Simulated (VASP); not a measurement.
# HfS2 in VASP: single point with PBE+D3(BJ)

Aim: the single point of HfS2 with PBE+D3(BJ).

All numbers are computed with VASP 6.6.1; they aren't measurements. Logs are shortened: lines on timing, memory, paths and dates and some standing lists are left out, and cuts for length are marked.

### Step 1. The cell of the first run

The cell holds a slab with vacuum, 3 atoms: a = 3.618 Å, b = 3.618 Å, c = 25.506 Å, α = 90.00°, β = 90.00°, γ = 120.00°.

### Step 2. Single point, PBE+D3(BJ)

INCAR reads:

```
SYSTEM = HfS2
PREC     = Accurate       ! precision mode
ENCUT    = 400            ! plane-wave cutoff, eV
EDIFF    = 1E-6           ! SCF threshold, eV
ISMEAR   = 0              ! smearing method
SIGMA    = 0.04           ! smearing width, eV
LREAL    = .False.        ! projectors in reciprocal space
LASPH    = .True.         ! aspherical terms in the spheres
NELM     = 120            ! most SCF steps
ALGO     = Normal         ! electronic algorithm
ISIF     = 2              ! what is computed and relaxed
LWAVE    = .False.        ! write WAVECAR
LCHARG   = .False.        ! write CHGCAR
LDIPOL   = .True.       
IDIPOL   = 3            
DIPOL    = 0.5 0.5 0.661
GGA      = PE             ! functional
IVDW     = 12             ! dispersion correction
NBANDS   = 18             ! bands
GGA_COMPAT= .False.      
NELMDL   = -8
```

KPOINTS reads:

```
regular mesh
0
Gamma
  12 12 1
  0 0 0
```

POSCAR reads:

```
HfS2
1.0
    3.6178544370      0.0000000000      0.0000000000
   -1.8089272185      3.1331538496      0.0000000000
    0.0000000000      0.0000000000     25.5061925756
S Hf
2 1
Direct
    0.3333333333      0.6666666667      0.6031496939
    1.0000000000      0.0000000000      0.7180476436
    0.6666666667      0.3333333333      0.6617449395
```

Potentials or basis: VASP PAW PBE potentials, release 64 (S, Hf_pv).

Run with:

```bash
> cat potpaw_PBE.64/S/POTCAR potpaw_PBE.64/Hf_pv/POTCAR > POTCAR
> mpirun -np 1 vasp_std > vasp.out
```

OUTCAR:

```text
SYSTEM = HfS2
   PREC = Accurate
   ENCUT = 400
   EDIFF = 1E-6
   ISMEAR = 0
   LREAL = .False.
   LASPH = .True.
   NELM = 120
   ISIF = 2
   GGA = PE
   IVDW = 12
   NELMDL = -8
 IVDW          = 12

 ion  position               nearest neighbor table
   1  0.333  0.667  0.603-   3 2.57   3 2.57   3 2.57
   2  0.000  0.000  0.718-   3 2.53   3 2.53   3 2.53
   3  0.667  0.333  0.662-   2 2.53   2 2.53   2 2.53   1 2.57   1 2.57   1 2.57

  LATTYP: Found a hexagonal cell.
 ALAT       =     3.6178544370
 C/A-ratio  =     7.0500881171

  Lattice vectors:

 A1 = (   3.6178544370,   0.0000000000,   0.0000000000)
 A2 = (  -1.8089272185,   3.1331538496,   0.0000000000)
 A3 = (   0.0000000000,   0.0000000000,  25.5061925756)

Analysis of symmetry for initial positions (statically):
=====================================================================
 Subroutine PRICEL returns:
 Original cell was already a primitive cell.

 Routine SETGRP: Setting up the symmetry group for a
 hexagonal supercell.

 Subroutine GETGRP returns: Found  6 space group operations
 (whereof  6 operations were pure point group operations)
 out of a pool of 24 trial point group operations.

The static configuration has the point symmetry C_3v.

Analysis of symmetry for dynamics (positions and initial velocities):
=====================================================================
 Subroutine PRICEL returns:
 Original cell was already a primitive cell.

 Routine SETGRP: Setting up the symmetry group for a
 hexagonal supercell.

 Subroutine GETGRP returns: Found  6 space group operations
 (whereof  6 operations were pure point group operations)
 out of a pool of 24 trial point group operations.

The dynamic configuration has the point symmetry C_3v.

 Subroutine INISYM returns: Found  6 space group operations
 (whereof  6 operations are pure point group operations),
 and found     1 'primitive' translations

----------------------------------------------------------------------------------------

                                     Primitive cell

  volume of cell :     289.1202

  direct lattice vectors                    reciprocal lattice vectors
     3.617854437  0.000000000  0.000000000     0.276406919  0.159583609  0.000000000
    -1.808927219  3.133153850  0.000000000     0.000000000  0.319167219  0.000000000
     0.000000000  0.000000000 25.506192576     0.000000000  0.000000000  0.039206165

  length of vectors
     3.617854437  3.617854437 25.506192576     0.319167219  0.319167219  0.039206165

  position of ions in fractional coordinates (direct lattice)
     0.333333333  0.666666667  0.603149694
     0.000000000  0.000000000  0.718047644
     0.666666667  0.333333333  0.661744939

  ion indices of the primitive-cell ions
   primitive index   ion index
                 1           1
                 2           2
                 3           3

----------------------------------------------------------------------------------------

 KPOINTS: regular mesh

Automatic generation of k-mesh.
 Grid dimensions read from file:
 generate k-points for:   12   12    1

 Generating k-lattice:

  Cartesian coordinates                     Fractional coordinates (reciprocal lattice)
     0.023033910  0.013298634  0.000000000     0.083333333  0.000000000  0.000000000
     0.000000000  0.026597268  0.000000000     0.000000000  0.083333333  0.000000000
     0.000000000  0.000000000  0.039206165     0.000000000  0.000000000  1.000000000

  Length of vectors
     0.026597268  0.026597268  0.039206165

  Shift w.r.t. Gamma in fractional coordinates (k-lattice)
     0.000000000  0.000000000  0.000000000

 Subroutine IBZKPT returns following result:
 ===========================================

 Found     19 irreducible k-points:

 Following reciprocal coordinates:
            Coordinates               Weight
  0.000000  0.000000  0.000000      1.000000
  0.083333  0.000000  0.000000      6.000000
  0.166667 -0.000000  0.000000      6.000000
  0.250000 -0.000000  0.000000      6.000000
  0.333333 -0.000000  0.000000      6.000000
  0.416667 -0.000000  0.000000      6.000000
[... 11 lines left out ...]
  0.333333  0.250000  0.000000     12.000000
  0.333333  0.333333  0.000000      2.000000
   k-points           NKPTS =     19   k-points in BZ     NKDIM =     19   number of bands    NBANDS=     18
   number of dos      NEDOS =    301   number of ions     NIONS =      3
   total plane-waves  NPLWV =  96768
   dimension x,y,z NGX =    24 NGY =   24 NGZ =  168
   dimension x,y,z NGXF=    48 NGYF=   48 NGZF=  336
   ions per type =               2   1
   NGX,Y,Z   is equivalent  to a cutoff of  11.03, 11.03, 10.95 a.u.
   NGXF,Y,Z  is equivalent  to a cutoff of  22.06, 22.06, 21.90 a.u.
 SYSTEM =  HfS2
   PREC   = accura    normal or accurate (medium, high low for compatibility)
   ISTART =      0    job   : 0-new  1-cont  2-samecut
   ICHARG =      2    charge: 1-file 2-atom 10-const
   ISPIN  =      1    spin polarized calculation?
   LNONCOLLINEAR =      F non collinear calculations
   LSORBIT =      F    spin-orbit coupling
   LASPH  =      T    aspherical Exc in radial PAW
   ENCUT  =  400.0 eV  29.40 Ry    5.42 a.u.   5.90  5.90 41.59*2*pi/ulx,y,z
   NELM   =    120;   NELMIN=  2; NELMDL= -8     # of ELM steps
   EDIFF  = 0.1E-05   stopping-criterion for ELM
   LREAL  =      F    real-space projection
   EDIFFG = 0.1E-04   stopping-criterion for IOM
   NSW    =      0    number of steps for IOM
   IBRION =     -1    ionic relax: 0-MD 1-quasi-New 2-CG
   NFREE  =      0    steps in history (QN), initial steepest desc. (CG)
   ISIF   =      2    stress and relaxation
   ISYM   =      2    0-nonsym 1-usesym 2-fastsym
   POTIM  = 0.5000    time-step for ionic-motion
   TEBEG  =    0.0;   TEEND  =   0.0 temperature during run
   PSTRESS=    0.0 pullay stress
   NELECT =      22.0000    total number of electrons
   NUPDOWN=      -1.0000    fix difference up-down
   EMIN   =  10.00;   EMAX   =-10.00  energy-range for DOS
   EFERMI =   0.00;   METHOD = LEGACY
   ISMEAR =     0;   SIGMA  =   0.04  broadening in eV -4-tet -1-fermi 0-gaus
   EFERMI_NEDOS =   21; number of points for ismear=-14 and -15
   IALGO  =     38    algorithm
   IMIX   =      4    mixing-type and parameters
     AMIX     =   0.40;   BMIX     =  1.00
     AMIX_MAG =   1.60;   BMIX_MAG =  1.00
  volume/ion in A,a.u.               =      96.37       650.36
  Fermi-wavevector in a.u.,A,eV,Ry     =   0.693729  1.310957  6.547931  0.481259
  Thomas-Fermi vector in A             =   1.776023
   LORBIT       =      0    0 simple, 1 ext, 2 COOP (PROOUT), +10 PAW based schemes
   GGA     = PE    functional components
   LHFCALC =     F    Hartree Fock is set to
   AEXX    =    0.0000 exact exchange contribution
   IVDW    =    12    specifies the selected vdW correction
   LEPSILON=     F    determine dielectric tensor
   LRPA    =     F    only Hartree local field effects (RPA)
 non-spin polarized calculation
 Gauss-broadening in eV      SIGMA  =   0.04
  energy-cutoff  :      400.00
  volume of cell :      289.12
 maximum number of plane-waves:      5284
 NGX is ok and might be reduce to    24
   NGX = 11   NGY = 11   NGZ = 83

 number of electron      22.0000002 magnetization

 dipolmoment           0.000000      0.000000     -0.012037 electrons x Angstroem

 Free energy of the ion-electron system (eV)
  ---------------------------------------------------
  ext. energy  EPLUGINS =         0.00000000
  ---------------------------------------------------
  free energy    TOTEN  =       -22.91047630 eV

  energy without entropy =      -22.91047630  energy(sigma->0) =      -22.91047630

 E-fermi :  -3.9376     XC(G=0):  -2.6238

 val. band max:       -4.1194618004   @ k =   0.0000   0.0000   0.0000
 cond. band min:      -2.9321659895   @ k =   0.5000  -0.0000   0.0000
 fundamental gap:      1.1872958108
 Fermi energy:        -3.9375595269

 k-point     1 :       0.0000    0.0000    0.0000
  band No.  band energies     occupation
      1     -34.8046      2.00000
      2     -34.6958      2.00000
      3     -34.6958      2.00000
      4     -16.9725      2.00000
      5     -15.5951      2.00000
      6      -8.2546      2.00000
[... 10 lines left out ...]
     17       1.5282      0.00000
     18       1.8214      0.00000

 k-point     2 :       0.0833    0.0000    0.0000
  band No.  band energies     occupation
      1     -34.8021      2.00000
      2     -34.7092      2.00000
      3     -34.6989      2.00000
      4     -16.8927      2.00000
      5     -15.5979      2.00000
      6      -8.1643      2.00000
[... 10 lines left out ...]
     17       1.4896      0.00000
     18       1.9871      0.00000

 k-point     3 :       0.1667   -0.0000    0.0000
  band No.  band energies     occupation
      1     -34.7951      2.00000
      2     -34.7455      2.00000
      3     -34.7071      2.00000
      4     -16.6687      2.00000
      5     -15.6040      2.00000
      6      -7.9216      2.00000
[... 10 lines left out ...]
     17       1.9917      0.00000
     18       2.3961      0.00000

 k-point     4 :       0.2500   -0.0000    0.0000
  band No.  band energies     occupation
      1     -34.7959      2.00000
      2     -34.7843      2.00000
      3     -34.7183      2.00000
      4     -16.3512      2.00000
      5     -15.6023      2.00000
      6      -7.7575      2.00000
[... 270 lines left out ...]
      4     -15.7227      2.00000
      5     -15.4964      2.00000
      6      -8.1131      2.00000
[... 10 lines left out ...]
     17       3.6883      0.00000
     18       3.9367      0.00000

 k-point    18 :       0.3333    0.2500    0.0000
  band No.  band energies     occupation
      1     -34.8556      2.00000
      2     -34.7990      2.00000
      3     -34.7625      2.00000
      4     -15.6638      2.00000
      5     -15.4036      2.00000
      6      -8.1885      2.00000
[... 10 lines left out ...]
     17       3.6718      0.00000
     18       4.1533      0.00000

 k-point    19 :       0.3333    0.3333    0.0000
  band No.  band energies     occupation
      1     -34.8329      2.00000
      2     -34.8297      2.00000
      3     -34.7613      2.00000
      4     -15.6204      2.00000
      5     -15.3933      2.00000
      6      -7.8641      2.00000
[... 10 lines left out ...]
     17       3.7568      0.00000
     18       5.0255      0.00000

------------------------ aborting loop because EDIFF is reached ----------------------------------------

 vacuum level on the upper side and lower side of the slab       (xc-potential included)        -0.101         0.087

 Edisp (eV)   -0.68418

 E8    (eV) :    -0.3141

  FORCE on cell =-STRESS in cart. coord.  units (eV):
  Direction    XX          YY          ZZ          XY          YZ          ZX
  --------------------------------------------------------------------------------------
  -------------------------------------------------------------------------------------
  Total      -0.42511    -0.42511    -0.56369     0.00000     0.00000    -0.00000
  in kB      -2.35578    -2.35578    -3.12373     0.00000     0.00000    -0.00000
  external pressure =       -2.61 kB  Pullay stress =        0.00 kB

 VOLUME and BASIS-vectors are now :
 -----------------------------------------------------------------------------
  energy-cutoff  :      400.00
  volume of cell :      289.12
      direct lattice vectors                 reciprocal lattice vectors
     3.617854437  0.000000000  0.000000000     0.276406919  0.159583609  0.000000000
    -1.808927219  3.133153850  0.000000000     0.000000000  0.319167219  0.000000000
     0.000000000  0.000000000 25.506192576     0.000000000  0.000000000  0.039206165

 POSITION                                       TOTAL-FORCE (eV/Angst)
 -----------------------------------------------------------------------------------
     -0.00000      2.08877     15.38405        -0.000000      0.000000      0.437610
      0.00000      0.00000     18.31466         0.000000      0.000000      0.080549
      1.80893      1.04438     16.87859         0.000000     -0.000000     -0.518158
 -----------------------------------------------------------------------------------
    total drift:                                0.000000     -0.000000     -0.000122

  FREE ENERGIE OF THE ION-ELECTRON SYSTEM (eV)
  ---------------------------------------------------
  free  energy   TOTEN  =       -23.5946526396 eV

  energy  without entropy=      -23.5946526396  energy(sigma->0) =      -23.59465264

 vacuum level on the upper side and lower side of the slab         2.100         2.292
```

Wall time 62 s (1 thread of Intel Xeon 8481C, shared host); peak memory 0.31 GiB.

Results:

| Property | Result |
| --- | --- |
| Free energy | -23.5947 eV |
| Largest force | 0.518 eV/Å |
| Band gap on the k mesh | 1.19 eV (least direct gap 2.06 eV) |
| Dispersion energy per atom | -0.228 eV |

Forces on the atoms (eV/Å):
```
S    0.000  0.000  0.438
S    0.000  0.000  0.081
Hf   0.000  0.000 -0.518
```

Caveat: spin-orbit coupling is left out, which moves the levels of the heavy elements.
